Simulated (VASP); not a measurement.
Nb3Sb, 8 atoms in the cell. The typed cell holds 8 atoms: a = 5.263 Å, b = 5.321 Å, c = 5.178 Å, α = 89.60°, β = 90.67°, γ = 92.13°. 

| Quantity | Value |
| --- | --- |
| Program | VASP 6.6.1 |
| Task | single point |
| Functional | PBEsol |
| Potentials or basis | VASP PAW PBE potentials, release 64 (Nb_sv, Sb) |
| Cutoff | 500 eV |
| k mesh | 4 × 4 × 4 |
| Occupations | gaussian, width 0.1 eV |
| Spin | no spin polarisation |
| Dipole correction | no |
| Further INCAR settings | ALGO = Normal; EDIFF = 1e-06; NBANDS = 54 |

Potentials or basis: VASP PAW PBE potentials, release 64 (Nb_sv, Sb).

Command:

```bash
$ cat potpaw_PBE.64/Nb_sv/POTCAR potpaw_PBE.64/Sb/POTCAR > POTCAR
$ mpirun -np 1 vasp_std > vasp.out
```

Hardware: 1 thread of Intel Xeon 8481C, on a shared host.

Question: Estimate the wall time of this run.

Answer: Wall time 7.4 min on 1 thread of Intel Xeon 8481C, on a shared host, peak memory 0.36 GiB. Counts: scf iterations 16, k points 36.
